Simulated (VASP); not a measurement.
CoSn: relaxation of cell and atoms with PBE

Crystal: CoSn.

```
Co Sn
1.0
     0.00000    2.86384    2.86384
     2.86384    0.00000    2.86384
     2.86384    2.86384    0.00000
Co Sn
1 1
Direct
  0.00000 0.00000 0.00000
  0.25000 0.25000 0.25000
```

```json
{
 "Program": "VASP 6.6.1",
 "Task": "relaxation of cell and atoms",
 "Functional": "PBE",
 "Potentials or basis": "VASP PAW PBE potentials, release 64 (Co, Sn_d)",
 "Cutoff": "600 eV",
 "k mesh": "16 × 16 × 16",
 "Occupations": "gaussian, width 0.1 eV",
 "Spin": "no spin polarisation",
 "Dipole correction": "no",
 "Further INCAR settings": "ALGO = Fast; EDIFF = 1e-06; IBRION = 2; EDIFFG = -0.01; NSW = 100; ISIF = 3"
}
```

The pressure after relaxing is 0.0 GPa and the band gap on the k mesh is zero (an odd number of electrons rules out a gap without spin polarisation).

Final structure:
```
CELL_PARAMETERS angstrom
0.00000 2.86384 2.86384
2.86384 0.00000 2.86384
2.86384 2.86384 0.00000
ATOMIC_POSITIONS crystal
Co 0.00000 0.00000 0.00000
Sn 0.25000 0.25000 0.25000
```

Levels at points of the mesh, in eV from the Fermi level:
```csv
k point,band 8,band 9,band 10,band 11,band 12,band 13,band 14,band 15
"(0.00, 0.00, 0.00)",-1.48,-1.48,-0.54,-0.54,5.52,5.52,5.52,7.28
"(0.50, 0.00, 0.00)",-1.33,-1.33,-0.50,-0.50,-0.36,3.45,3.45,6.55
"(0.50, 0.50, 0.00)",-0.84,-0.84,-0.75,-0.47,-0.19,0.86,0.86,5.09
```

Wall time 42 s on 1 thread of Intel(R) Xeon(R) 6975P-C (Granite Rapids) (shared host), peak memory 0.28 GiB.

Caveat: the relaxation stopped at its first step, so nothing moved; spin-orbit coupling is left out, which moves the levels of the heavy elements; the run has no spin polarisation. Spin polarisation is off, so any magnetic state and its effect on volume and gap are missing.
